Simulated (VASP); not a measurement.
Here is a VASP 6.6.1 calculation.

Contents of INCAR:

```
SYSTEM = Br
  PREC = Accurate
  ENCUT = 520
  EDIFF = 1E-6
  ISMEAR = 0
  SIGMA = 0.15
  LREAL = .FALSE.
  LASPH = .TRUE.
  NELM = 100
  ALGO = Normal
  ISIF = 2
  LWAVE = .FALSE.
  LCHARG = .FALSE.
  GGA = PE
  IVDW = 12
  NBANDS = 10
```

KPOINTS

```
Automatic mesh
0
G
  22 22 22
  0 0 0
```

The input POSCAR:

```
Br
1.0
   -1.3078947783      1.4027655862      3.4348917603
    1.4027655862     -1.3078947783      3.4348917603
    1.3458528376      1.3458528376     -3.3969337009
Br
1
Direct
    0.0000000000      0.0000000000      0.0000000000
```

Potentials or basis: VASP PAW PBE potentials, release 64 (Br).

Launch:

```console
$ cat potpaw_PBE.64/Br/POTCAR > POTCAR
$ mpirun -np 1 vasp_std > vasp.out
```

Problem. What does it give for the pressure?

Solution. 4.8 GPa.

Problem. Estimate the dispersion energy per atom.

Solution. -0.281 eV.

Problem. Predict the band gap on the k mesh.

Solution. Zero (an odd number of electrons rules out a gap without spin polarisation).

Stress tensor (GPa, compression positive):
```
 6.82  0.06 -0.09
 0.06  6.82 -0.09
-0.09 -0.09  0.80
```

Caveat: the stress differs along the axes, from 1 to 7 GPa; an odd number of electrons without spin polarisation forces a metal; a magnetic or distorted state may lie lower.

Time and hardware: the PBE+D3(BJ) single point behind this took 22 min (wall time) on one MPI rank of Intel Xeon 8259CL. The host was shared with other jobs, which can slow a run.
